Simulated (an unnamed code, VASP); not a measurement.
**CdS in VASP and in the unnamed code**

```xyz
4
Lattice="4.0705 0.0000 0.0000 0.0000 5.7565 0.0000 0.0000 0.0000 4.0705" Properties=species:S:1:pos:R:3 pbc="T T T"
Cd    0.0000    0.0000    0.0000
Cd    2.0352    2.8782    2.0353
S     2.0352    1.4391    0.0000
S     0.0000    4.3174    2.0353
```

Alike in both runs: task single point; functional LDA; k mesh 4 × 4 × 4; occupations gaussian, width 0.1 eV; no spin polarisation.

```csv
,VASP,unnamed code
version,VASP 6.6.1,unnamed code
potentials or method,"VASP PAW LDA potentials, release 64 (Cd, S), cutoff 500 eV","scalar-relativistic, plane waves, PAW"
valence electrons in the cell,36,52
```

VASP gave:

```
gap on the k mesh at the Fermi level (eV) : 0.97
least direct gap on the mesh (eV)         : 0.97
```

Question: Which values does the unnamed code return?

Answer: gap on the k mesh at the Fermi level (eV): 0.94; least direct gap on the mesh (eV): 0.94.

LDA's correlation is that of Perdew and Zunger in VASP and of Perdew and Wang (1992) in the unnamed code. VASP's potentials hold 36 valence electrons a cell and the unnamed code's 52, so a difference there can come from the potentials and not from the codes. The unnamed code's warnings: structure snapped to symmetry.

How long it took:

|  | VASP | unnamed code |
| --- | --- | --- |
| wall time | not given | 1.8 s |
| run on | 1 core | 4 threads |
| processor | Intel Xeon Platinum 8259CL (Skylake/Cascade Lake) | AMD EPYC 7R43 (Zen 3) |
| launch command | `mpirun -np 1 vasp_std > vasp.out` | `dft run input.yaml --threads 4 --pin off --max-ram 12288MiB --backend cpu --events-out ev --progress --plain --runs-dir out` |

Each run was timed once on a shared host, so it is rough. A run may also have computed things that aren't shown. The unnamed code was a development build.
